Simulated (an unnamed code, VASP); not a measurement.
**Two plane-wave programs on ZrS2**

File POSCAR:

```
ZrS2
1.0
    3.6743990850      0.0000000000      0.0000000000
   -1.8371995425      3.1821229513      0.0000000000
    0.0000000000      0.0000000000      5.6225820232
Zr S
1 2
Direct
    0.0000000000      0.0000000000      0.0000000000
    0.3333333333      0.6666666667      0.2548363763
    0.6666666667      0.3333333333      0.7451636237
```

Contents of INCAR.step1:

```
SYSTEM = ZrS2
  PREC = Accurate
  ENCUT = 400
  EDIFF = 1E-5
  ISMEAR = 0
  SIGMA = 0.01
  LREAL = .False.
  LASPH = .True.
  NELM = 120
  ALGO = Normal
  ISIF = 2
  LWAVE = .True.
  LCHARG = .False.
  GGA = PE
  NBANDS = 19
  GGA_COMPAT = .False.
```

Contents of INCAR.step2:

```
SYSTEM = ZrS2
  PREC = Accurate
  ENCUT = 400
  EDIFF = 1E-6
  ISMEAR = 0
  SIGMA = 0.01
  LREAL = .False.
  LASPH = .True.
  NELM = 120
  ALGO = Normal
  ISIF = 2
  LWAVE = .False.
  LCHARG = .False.
  GGA = PE
  LHFCALC = .True.
  HFSCREEN = 0.2079
  PRECFOCK = Normal
  ISTART = 1
  NBANDS = 19
  GGA_COMPAT = .False.
```

The input KPOINTS:

```
Automatic mesh
0
Gamma
  6 6 4
  0 0 0
```

Input for the unnamed code:

```yaml
crystal:
  lattice:
    - [3.674399085, 0.0, 0.0]
    - [-1.8371995425, 3.1821229513, 0.0]
    - [0.0, 0.0, 5.6225820232]
  atoms:
    - { symbol: Zr, position: [0.0, 0.0, 0.0] }
    - { symbol: S, position: [0.3333333333, 0.6666666667, 0.2548363763] }
    - { symbol: S, position: [0.6666666667, 0.3333333333, 0.7451636237] }
kpoints:
  mp_grid: { grid: [6, 6, 4] }
  band_path:
    path:
      - [0.0, 0.0, 0.0]
      - [0.5, 0.0, 0.0]
      - [0.3333333333, 0.3333333333, 0.0]
      - [0.0, 0.0, 0.5]
      - [0.5, 0.0, 0.5]
      - [0.3333333333, 0.3333333333, 0.5]
      - [0.0, 0.5, 0.5]
    npoints: 1
hamiltonian:
  xc: hse06
scf:
  occupations: { method: fixed }
  n_extra_bands: 4
output:
  forces: true
  stress: true
  eigenvalues: true
```

Change from the starting cell: uniaxial_z strain -4.0%.

Alike in both runs: task single point; functional HSE06; k mesh 6 × 6 × 4; no spin polarisation.

|  | VASP | unnamed code |
| --- | --- | --- |
| version | VASP 6.6.1 | unnamed code |
| potentials or method | VASP PAW PBE potentials, release 64 (Zr_sv, S) | plane waves, PAW |
| plane-wave cutoff (eV) | 400 | 420 |
| occupations | gaussian, width 0.01 eV | fixed |
| valence electrons in the cell | 24 | 24 |

```csv
,VASP,unnamed code,unnamed code less VASP
gap on the k mesh at the Fermi level (eV),1.44,1.44,+0.001
pressure (GPa),1.0,1.1,+0.12
"traceless stress, the component that is largest in VASP (GPa)",1.42,1.38,-0.044
rms of the force components (eV/Å),0.084,0.086,+0.0017
```

Atom by atom the forces differ by 0.002 eV/Å (rms over components). The unnamed code's warnings: stress exchange threshold loose, stress scf threshold loose.

Time and hardware:

- unnamed code: 22 s of wall time on 1 NVIDIA H100 GPU, with 2 threads of an AMD EPYC 7R13 (Zen 3).

Each time is that of a single run on a host shared with other jobs, which can slow it. A time includes anything else that the run computed. The unnamed code was a development build.
